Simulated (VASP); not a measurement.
# LiH in VASP: single point with LDA

Aim: the single point of LiH with LDA.

All numbers are computed with VASP 6.6.1; they aren't measurements. Logs are shortened: lines on timing, memory, paths and dates and some standing lists are left out, and cuts for length are marked.

## (1) The cell of the first run

The cell holds layers a few Å apart, 6 atoms: a = 2.880 Å, b = 2.880 Å, c = 11.225 Å, α = 67.36°, β = 67.36°, γ = 60.00°.

## (2) Single point, LDA

Input file INCAR:

```
SYSTEM = LiH
ALGO = Normal ; EDIFF = 1E-6
ENCUT = 650 ; GGA_COMPAT = .False.
ISIF = 2 ; ISMEAR = 0
LASPH = .True. ; LCHARG = .False.
LREAL = .False. ; LWAVE = .False.
NBANDS = 15 ; NELM = 120
NELMDL = -8 ; PREC = Accurate
SIGMA = 0.1
```

Input file KPOINTS:

```
k-points
0
Gamma
  6 6 6
  0 0 0
```

Input file POSCAR:

```
LiH
1.0
    0.0000000000      2.0367500000      2.0367500000
    2.0367500000      0.0000000000      2.0367500000
    7.8423008076      7.8423008076     -1.7320508076
Li H
3 3
Direct
    0.0000000000      0.0000000000      0.0000000000
    0.0994479746      0.0994479746      0.2338853587
    0.1988959492      0.1988959492      0.4677707175
    0.5497239873      0.5497239873      0.1169426794
    0.6491719619      0.6491719619      0.3508280381
    0.7486199365      0.7486199365      0.5847133969
```

Potentials or basis: VASP PAW LDA potentials, release 64 (Li_sv, H).

Command:

```sh
$ cat potpaw_LDA.64/Li_sv/POTCAR potpaw_LDA.64/H/POTCAR > POTCAR
$ mpirun -np 1 vasp_std > vasp.out
```

OUTCAR:

```text
SYSTEM = LiH
   EDIFF = 1E-6
   ENCUT = 650
   ISIF = 2
   ISMEAR = 0
   LASPH = .True.
   LREAL = .False.
   NELM = 120
   NELMDL = -8
   PREC = Accurate

 ion  position               nearest neighbor table
   1  0.000  0.000  0.000-
   2  0.099  0.099  0.234-
   3  0.199  0.199  0.468-
   4  0.550  0.550  0.117-
   5  0.649  0.649  0.351-
   6  0.749  0.749  0.585-

  LATTYP: Found a hexagonal cell.
 ALAT       =     2.8803994732
 C/A-ratio  =     3.4910119441

  Lattice vectors:

 A1 = (   0.0000000000,  -2.0367500000,  -2.0367500000)
 A2 = (  -2.0367500000,   2.0367500000,   0.0000000000)
 A3 = (   5.8055508076,   5.8055508076,  -5.8055508076)

Analysis of symmetry for initial positions (statically):
=====================================================================
 Subroutine PRICEL returns:
 Original cell was already a primitive cell.

 Routine SETGRP: Setting up the symmetry group for a
 hexagonal supercell.

 Subroutine GETGRP returns: Found  6 space group operations
 (whereof  6 operations were pure point group operations)
 out of a pool of 24 trial point group operations.

The static configuration has the point symmetry C_3v.

Analysis of symmetry for dynamics (positions and initial velocities):
=====================================================================
 Subroutine PRICEL returns:
 Original cell was already a primitive cell.

 Routine SETGRP: Setting up the symmetry group for a
 hexagonal supercell.

 Subroutine GETGRP returns: Found  6 space group operations
 (whereof  6 operations were pure point group operations)
 out of a pool of 24 trial point group operations.

The dynamic configuration has the point symmetry C_3v.

 Subroutine INISYM returns: Found  6 space group operations
 (whereof  6 operations are pure point group operations),
 and found     1 'primitive' translations

----------------------------------------------------------------------------------------

                                     Primitive cell

  volume of cell :      72.2504

  direct lattice vectors                    reciprocal lattice vectors
     0.000000000  2.036750000  2.036750000    -0.221075740  0.269902535  0.221075740
     2.036750000  0.000000000  2.036750000     0.269902535 -0.221075740  0.221075740
     7.842300808  7.842300808 -1.732050808     0.057416315  0.057416315 -0.057416315

  length of vectors
     2.880399473  2.880399473 11.225122000     0.413033102  0.413033102  0.099447975

  position of ions in fractional coordinates (direct lattice)
     0.000000000  0.000000000  0.000000000
     0.099447975  0.099447975  0.233885359
     0.198895949  0.198895949  0.467770718
     0.549723987  0.549723987  0.116942679
     0.649171962  0.649171962  0.350828038
     0.748619936  0.748619936  0.584713397

  ion indices of the primitive-cell ions
   primitive index   ion index
                 1           1
                 2           2
                 3           3
                 4           4
                 5           5
                 6           6

----------------------------------------------------------------------------------------

 KPOINTS: k-points

Automatic generation of k-mesh.
 Grid dimensions read from file:
 generate k-points for:    6    6    6

 Generating k-lattice:

  Cartesian coordinates                     Fractional coordinates (reciprocal lattice)
    -0.036845957  0.044983756  0.036845957     0.166666667  0.000000000 -0.000000000
     0.044983756 -0.036845957  0.036845957     0.000000000  0.166666667 -0.000000000
     0.009569386  0.009569386 -0.009569386     0.000000000  0.000000000  0.166666667

  Length of vectors
     0.068838850  0.068838850  0.016574662

  Shift w.r.t. Gamma in fractional coordinates (k-lattice)
     0.000000000  0.000000000  0.000000000

 Subroutine IBZKPT returns following result:
 ===========================================

 Found     34 irreducible k-points:

 Following reciprocal coordinates:
            Coordinates               Weight
  0.000000  0.000000  0.000000      1.000000
  0.166667  0.000000 -0.000000      6.000000
  0.166667  0.166667  0.166667      6.000000
  0.333333  0.000000  0.000000      6.000000
  0.333333  0.333333  0.333333      6.000000
  0.500000  0.000000 -0.000000      3.000000
[... 16 lines left out ...]
  0.333333  0.166667  0.166667     12.000000
  0.500000  0.166667  0.166667     12.000000
 [... further k-points ...]
   k-points           NKPTS =     34   k-points in BZ     NKDIM =     34   number of bands    NBANDS=     15
   number of dos      NEDOS =    301   number of ions     NIONS =      6
   total plane-waves  NPLWV =  55296
   dimension x,y,z NGX =    24 NGY =   24 NGZ =   96
   dimension x,y,z NGXF=    48 NGYF=   48 NGZF=  192
   ions per type =               3   3
   NGX,Y,Z   is equivalent  to a cutoff of  13.85, 13.85, 14.22 a.u.
   NGXF,Y,Z  is equivalent  to a cutoff of  27.70, 27.70, 28.44 a.u.
 SYSTEM =  LiH
   PREC   = accura    normal or accurate (medium, high low for compatibility)
   ISTART =      0    job   : 0-new  1-cont  2-samecut
   ICHARG =      2    charge: 1-file 2-atom 10-const
   ISPIN  =      1    spin polarized calculation?
   LNONCOLLINEAR =      F non collinear calculations
   LSORBIT =      F    spin-orbit coupling
   LASPH  =      T    aspherical Exc in radial PAW
   ENCUT  =  650.0 eV  47.77 Ry    6.91 a.u.   5.99  5.99 23.33*2*pi/ulx,y,z
   NELM   =    120;   NELMIN=  2; NELMDL= -8     # of ELM steps
   EDIFF  = 0.1E-05   stopping-criterion for ELM
   LREAL  =      F    real-space projection
   EDIFFG = 0.1E-04   stopping-criterion for IOM
   NSW    =      0    number of steps for IOM
   IBRION =     -1    ionic relax: 0-MD 1-quasi-New 2-CG
   NFREE  =      0    steps in history (QN), initial steepest desc. (CG)
   ISIF   =      2    stress and relaxation
   ISYM   =      2    0-nonsym 1-usesym 2-fastsym
   POTIM  = 0.5000    time-step for ionic-motion
   TEBEG  =    0.0;   TEEND  =   0.0 temperature during run
   PSTRESS=    0.0 pullay stress
   NELECT =      12.0000    total number of electrons
   NUPDOWN=      -1.0000    fix difference up-down
   EMIN   =  10.00;   EMAX   =-10.00  energy-range for DOS
   EFERMI =   0.00;   METHOD = LEGACY
   ISMEAR =     0;   SIGMA  =   0.10  broadening in eV -4-tet -1-fermi 0-gaus
   EFERMI_NEDOS =   21; number of points for ismear=-14 and -15
   IALGO  =     38    algorithm
   IMIX   =      4    mixing-type and parameters
     AMIX     =   0.40;   BMIX     =  1.00
     AMIX_MAG =   1.60;   BMIX_MAG =  1.00
  volume/ion in A,a.u.               =      12.04        81.26
  Fermi-wavevector in a.u.,A,eV,Ry     =   0.899888  1.700542 11.017980  0.809799
  Thomas-Fermi vector in A             =   2.022778
   LORBIT       =      0    0 simple, 1 ext, 2 COOP (PROOUT), +10 PAW based schemes
   GGA     = CA    functional components
   LHFCALC =     F    Hartree Fock is set to
   AEXX    =    0.0000 exact exchange contribution
   IVDW    =     0    specifies the selected vdW correction
   LEPSILON=     F    determine dielectric tensor
   LRPA    =     F    only Hartree local field effects (RPA)
 non-spin polarized calculation
 Gauss-broadening in eV      SIGMA  =   0.10
  energy-cutoff  :      650.00
  volume of cell :       72.25
 maximum number of plane-waves:      2772
   NGX = 11   NGY = 11   NGZ = 47

 number of electron      12.0000002 magnetization

 Free energy of the ion-electron system (eV)
  ---------------------------------------------------
  ext. energy  EPLUGINS =         0.00000000
  ---------------------------------------------------
  free energy    TOTEN  =       -17.31279680 eV

  energy without entropy =      -17.29114178  energy(sigma->0) =      -17.30196929

 E-fermi :  -0.5032     XC(G=0):  -7.2939

 val. band max:       -0.5394349299   @ k =   0.5000   0.1667   0.0000
 cond. band min:      -0.5007989618   @ k =   0.1667   0.1667   0.1667
 fundamental gap:      0.0386359681
 Fermi energy:        -0.5031936244

 k-point     1 :       0.0000    0.0000    0.0000
  band No.  band energies     occupation
      1     -46.8940      2.00000
      2     -45.4463      2.00000
      3     -44.0009      2.00000
      4      -7.3192      2.00000
      5      -5.5475      2.00000
      6      -3.1515      2.00000
      7      -0.9763      2.00000
      8       3.4191      0.00000
      9       7.4726      0.00000
     10       8.2562      0.00000
     11      11.3231      0.00000
     12      13.0510      0.00000
     13      13.2490      0.00000
     14      13.2490      0.00000
     15      13.9343      0.00000

 k-point     2 :       0.1667    0.0000   -0.0000
  band No.  band energies     occupation
      1     -46.8873      2.00000
      2     -45.4392      2.00000
      3     -43.9938      2.00000
      4      -6.8769      2.00000
      5      -5.0886      2.00000
      6      -2.6348      2.00000
      7      -0.4950      0.90731
      8       3.8462      0.00000
      9       7.0895      0.00000
     10       7.7826      0.00000
     11       9.0220      0.00000
     12       9.9437      0.00000
     13      10.9206      0.00000
     14      12.1844      0.00000
     15      12.5558      0.00000

 k-point     3 :       0.1667    0.1667    0.1667
  band No.  band energies     occupation
      1     -46.8873      2.00000
      2     -45.4392      2.00000
      3     -43.9938      2.00000
      4      -6.8768      2.00000
      5      -5.0890      2.00000
      6      -2.6324      2.00000
      7      -0.5008      0.97298
      8       3.8765      0.00000
      9       6.9032      0.00000
     10       7.8415      0.00000
     11       9.4314      0.00000
     12       9.7472      0.00000
     13      10.9207      0.00000
     14      11.9170      0.00000
     15      12.5593      0.00000

 k-point     4 :       0.3333    0.0000    0.0000
  band No.  band energies     occupation
      1     -46.8739      2.00000
      2     -45.4249      2.00000
      3     -43.9797      2.00000
      4      -5.6576      2.00000
      5      -3.8595      2.00000
      6      -1.3293      2.00000
      7       0.7671      0.00000
      8       3.2657      0.00000
      9       4.6495      0.00000
     10       6.3936      0.00000
     11       7.1514      0.00000
     12       7.7959      0.00000
     13       9.0151      0.00000
     14       9.0632      0.00000
     15      11.0409      0.00000
[... 307 lines left out ...]
 k-point    22 :      -0.3333    0.0000    0.1667
  band No.  band energies     occupation
      1     -46.8739      2.00000
      2     -45.4248      2.00000
      3     -43.9796      2.00000
      4      -5.6571      2.00000
      5      -3.8642      2.00000
      6      -1.2968      2.00000
      7       0.6806      0.00000
      8       3.3804      0.00000
      9       4.7039      0.00000
     10       6.2767      0.00000
     11       7.0649      0.00000
     12       7.8316      0.00000
     13       8.9300      0.00000
     14       9.0639      0.00000
     15      11.0355      0.00000

 k-point    23 :       0.3333    0.1667    0.1667
  band No.  band energies     occupation
      1     -46.8773      2.00000
      2     -45.4284      2.00000
      3     -43.9832      2.00000
      4      -6.0290      2.00000
      5      -4.2302      2.00000
      6      -1.6813      2.00000
      7       0.3827      0.00000
      8       4.6232      0.00000
      9       4.8668      0.00000
     10       6.4126      0.00000
     11       6.7968      0.00000
     12       8.2448      0.00000
     13       9.4503      0.00000
     14      10.2984      0.00000
     15      10.8945      0.00000

 k-point    24 :       0.5000    0.1667    0.1667
  band No.  band energies     occupation
      1     -46.8672      2.00000
      2     -45.4177      2.00000
      3     -43.9726      2.00000
      4      -4.6531      2.00000
      5      -2.9751      2.00000
      6      -0.5507      1.49825
      7       1.2195      0.00000
      8       2.9880      0.00000
      9       3.6627      0.00000
     10       5.0765      0.00000
     11       6.1349      0.00000
     12       6.8741      0.00000
     13       7.2875      0.00000
     14       8.9481      0.00000
     15       9.5364      0.00000

 [... further k-points ...]

------------------------ aborting loop because EDIFF is reached ----------------------------------------

  FORCE on cell =-STRESS in cart. coord.  units (eV):
  Direction    XX          YY          ZZ          XY          YZ          ZX
  --------------------------------------------------------------------------------------
  -------------------------------------------------------------------------------------
  Total       -1.5336345     -1.5336345     -1.5336345     -0.4472817      0.4472817      0.4472817
  in kB      -34.0088789    -34.0088789    -34.0088789     -9.9186281      9.9186281      9.9186281
  external PRESSURE =     -34.0088789 kB  Pullay stress =       0.0000000 kB

 VOLUME and BASIS-vectors are now :
 -----------------------------------------------------------------------------
  energy-cutoff  :      650.00
  volume of cell :       72.25
      direct lattice vectors                 reciprocal lattice vectors
     0.000000000  2.036750000  2.036750000    -0.221075740  0.269902535  0.221075740
     2.036750000  0.000000000  2.036750000     0.269902535 -0.221075740  0.221075740
     7.842300808  7.842300808 -1.732050808     0.057416315  0.057416315 -0.057416315

 POSITION                                       TOTAL-FORCE (eV/Angst)
 -----------------------------------------------------------------------------------
      0.00000      0.00000      0.00000         0.253869      0.253869     -0.253869
      2.03675      2.03675      0.00000         0.366471      0.366471     -0.366471
      4.07350      4.07350      0.00000         0.432325      0.432325     -0.432325
      2.03675      2.03675      2.03675        -0.388585     -0.388585      0.388585
      4.07350      4.07350      2.03675        -0.352250     -0.352250      0.352250
      6.11025      6.11025      2.03675        -0.311830     -0.311830      0.311830
 -----------------------------------------------------------------------------------
    total drift:                               -0.000721     -0.000721      0.000714

  FREE ENERGIE OF THE ION-ELECTRON SYSTEM (eV)
  ---------------------------------------------------
  free  energy   TOTEN  =       -17.3127967968 eV

  energy  without entropy=      -17.2911417783  energy(sigma->0) =      -17.30196929
```

It took 39 s on 1 thread of Intel Xeon 8481C, shared host; peak memory 0.19 GiB.

Results:

| Item | Value |
| --- | --- |
| Free energy | -17.3128 eV |
| Largest force | 0.749 eV/Å |
| Band gap on the k mesh | zero (bands 6 and 7 overlap by 0.89 eV) |

Forces in eV/Å, atoms in the order of the input:
```
Li   0.254  0.254 -0.254
Li   0.366  0.366 -0.366
Li   0.432  0.432 -0.432
H   -0.389 -0.389  0.389
H   -0.352 -0.352  0.352
H   -0.312 -0.312  0.312
```

Caveat: the k points lie up to 0.42 Å⁻¹ apart, too coarse for converged energies and pressures of a metal.

The gap in the log of VASP goes by the Fermi energy; the results here count the filled bands.